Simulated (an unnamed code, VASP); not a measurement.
One calculation of ScZn3, two programs

```xyz
8
Lattice="2.7924 4.8366 0.0000 -2.7924 4.8366 0.0000 0.0000 0.0000 4.2817" Properties=species:S:1:pos:R:3 pbc="T T T"
Sc   -0.0003    3.2245    1.0704
Sc   -0.0003    6.4486    3.2113
Zn    0.0000    8.0577    1.0704
Zn   -1.3934    4.0289    3.2113
Zn   -1.3934    5.6443    1.0704
Zn    0.0000    1.6154    3.2113
Zn    1.3934    5.6443    1.0704
Zn    1.3934    4.0289    3.2113
```

Alike in both runs: task single point; functional r2SCAN; k mesh 4 × 4 × 4; no spin polarisation; Hubbard terms Sc d U = 1.0 eV.

|  | VASP | unnamed code |
| --- | --- | --- |
| version | VASP 6.6.1 | unnamed code |
| potentials or method | VASP PAW PBE potentials, release 64 (Sc_sv, Zn) | PAW plane waves |
| plane-wave cutoff (eV) | 520 | 500 |
| occupations | fermi-dirac, width 0.1 eV | fermi-dirac |
| valence electrons in the cell | 94 | 94 |

|  | VASP | unnamed code | unnamed code less VASP |
| --- | --- | --- | --- |
| gap on the k mesh at the Fermi level (eV) | none | none | - |
| pressure (GPa) | 13.9 | 12.8 | -1.08 |
| traceless stress, the component that is largest in VASP (GPa) | -0.69 | -0.78 | -0.092 |
| rms of the force components (eV/Å) | 0.355 | 0.353 | -0.0019 |

VASP's potentials were made for PBE, not for r2SCAN. The programs project onto different local orbitals, so the same U acts differently, and such runs can settle in different states. Atom by atom the forces differ by 0.002 eV/Å (rms over components). A gap of «none» marks a metal or a gap that the smearing closes. The unnamed code's warnings: filled band counts differ across k points, structure snapped to symmetry.

The k mesh is coarse, so the values compare programs but aren't converged.

Run times:

|  | VASP | unnamed code |
| --- | --- | --- |
| wall time | not given | 26 s |
| run on | 1 core | 1 thread |
| processor | Intel Xeon 8481C | Arm Neoverse V1 |
| launch command | `mpirun -np 1 vasp_std > vasp.out` | `dft run input.yaml --threads 1 --pin off --max-ram 2560MiB --backend cpu --events-out ev --progress --plain --runs-dir out` |

Each time is that of a single run on a shared host, so it is rough. A time includes anything else that the run computed. The unnamed code was a development build. These times show the scale of the cost.
